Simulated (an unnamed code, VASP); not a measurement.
One calculation of CeO2, two programs

The input POSCAR:

```
CeO2
1.0
    0.0407802488      2.7186832541      2.7186832541
    2.7186832541      0.0407802488      2.7186832541
    2.7594635029      2.7594635029      0.0000000000
Ce O
1 2
Direct
    0.0000000000      0.0000000000      0.0000000000
    0.2500000000      0.2500000000      0.2500000000
    0.7500000000      0.7500000000      0.7500000000
```

INCAR.step1

```
SYSTEM = CeO2
  PREC = Accurate
  ENCUT = 520
  ISMEAR = 0
  SIGMA = 0.05
  LREAL = .FALSE.
  LASPH = .TRUE.
  NELM = 60
  NBANDS = 19
  GGA = PE
  ALGO = Normal
  EDIFF = 1E-4
  LWAVE = .TRUE.
  LCHARG = .FALSE.
```

INCAR.step2

```
SYSTEM = CeO2
  PREC = Accurate
  ENCUT = 520
  EDIFF = 1E-6
  ISMEAR = 0
  SIGMA = 0.05
  LREAL = .FALSE.
  LASPH = .TRUE.
  NELM = 60
  ALGO = Normal
  ISIF = 2
  LWAVE = .FALSE.
  LCHARG = .FALSE.
  METAGGA = R2SCAN
  LMIXTAU = .TRUE.
  NBANDS = 19
  ISTART = 1
```

Contents of KPOINTS:

```
Automatic mesh
0
G
  8 8 8
  0 0 0
```

Input for the unnamed code:

```yaml
crystal:
  lattice:
    - [0.0407802493, 2.7186832862, 2.7186832862]
    - [2.7186832862, 0.0407802493, 2.7186832862]
    - [2.7594635355, 2.7594635355, 0.0]
  atoms:
    - { symbol: Ce, position: [0.0, 0.0, 0.0] }
    - { symbol: O, position: [0.25, 0.25, 0.25] }
    - { symbol: O, position: [0.75, 0.75, 0.75] }
basis:
  ecutwfc: 500
  ecutrho_ratio: 4
kpoints:
  mp_grid: { grid: [8, 8, 8] }
hamiltonian:
  xc: r2scan
scf:
  occupations: { method: gaussian, width: 0.05 }
output:
  forces: true
  stress: true
  eigenvalues: true
```

Change from the starting cell: strain e6 = +0.03, atoms carried along.

Alike in both runs: task single point; functional r2SCAN; k mesh 8 × 8 × 8; occupations gaussian, width 0.05 eV; no spin polarisation.

|  | VASP | unnamed code |
| --- | --- | --- |
| version | VASP 6.6.1 | unnamed code |
| potentials or method | VASP PAW PBE potentials, release 64 (Ce, O) | scalar-relativistic, plane waves, PAW |
| plane-wave cutoff (eV) | 520 | 500 |
| valence electrons in the cell | 24 | 24 |

```csv
,VASP,unnamed code,unnamed code less VASP
gap on the k mesh at the Fermi level (eV),2.16,2.20,+0.042
least direct gap on the mesh (eV),2.29,2.33,+0.041
pressure (GPa),0.0,0.2,+0.21
"traceless stress, the component that is largest in VASP (GPa)",-1.71,-1.70,+0.010
rms of the force components (eV/Å),0.018,0.018,+0.0001
```

VASP's potentials were made for PBE, not for r2SCAN. Atom by atom the forces differ by 0.000 eV/Å (rms over components).

Neither program's run includes spin-orbit coupling.

Cost of the runs:

- unnamed code: 6.2 s of wall time on 4 threads of an Arm Neoverse V2, started by `dft run input.yaml --threads 4 --pin off --max-ram 7168MiB --backend cpu --events-out ev --progress --plain --runs-dir out`.

Each run was timed once on a host shared with other jobs, which can slow it. A run may also have computed things that aren't shown. The unnamed code was a development build.
